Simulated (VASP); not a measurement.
Crystal: CaScB2.

```
Ca Sc B
1.0
     4.50053    0.00000    0.00000
     0.00000    4.50053    0.00000
     0.00000    0.00000    3.18235
Ca Sc B
1 1 2
Direct
  0.50000 0.50000 0.50000
  0.00000 0.00000 0.50000
  0.00000 0.50000 0.00000
  0.50000 0.00000 0.00000
```

| Item | Value |
| --- | --- |
| Program | VASP 6.6.1 |
| Task | relaxation of cell and atoms |
| Functional | PBE |
| Potentials or basis | VASP PAW PBE potentials, release 64 (Ca_sv, Sc_sv, B) |
| Cutoff | 600 eV |
| k mesh | 4 × 4 × 6 |
| Occupations | gaussian, width 0.1 eV |
| Spin | no spin polarisation |

At the start: pressure -5.5 GPa; volume 16.11 Å³/atom.

How do energy, volume and symmetry change on relaxing?

Over 4 steps the energy falls by 21.2 meV/atom and the volume is 14.98 Å³/atom (-7.0 %); space group P4/mmm (No. 123, to 0.1 Å) before and after.

Step by step:
```csv
step,energy change (eV),largest force (eV/Å),pressure (GPa),volume (Å³)
1,0.0000,0.0000,-5.46,64.46
2,-0.0839,0.0000,0.59,59.47
3,-0.0846,0.0000,0.02,59.85
4,-0.0846,0.0000,-0.11,59.94
```

Final structure:
```yaml
crystal:
  lattice:
    - [4.39013, 0.00000, 0.00000]
    - [0.00000, 4.39013, 0.00000]
    - [0.00000, 0.00000, 3.10986]
  atoms:
    - { symbol: Ca, position: [0.50000, 0.50000, 0.50000] }
    - { symbol: Sc, position: [0.00000, 0.00000, 0.50000] }
    - { symbol: B, position: [0.00000, 0.50000, 0.00000] }
    - { symbol: B, position: [0.50000, 0.00000, 0.00000] }
```

Caveat: an odd number of electrons without spin polarisation forces a metal; a magnetic or distorted state may lie lower.

Cost: the PBE cell relaxation behind this (4 atoms in its input) took 1.9 min (wall time) on one MPI rank of AMD EPYC 7R13 (Zen 3). Launch command: `mpirun -np 1 vasp_std > vasp.out`. The host was shared, so the time is rough.
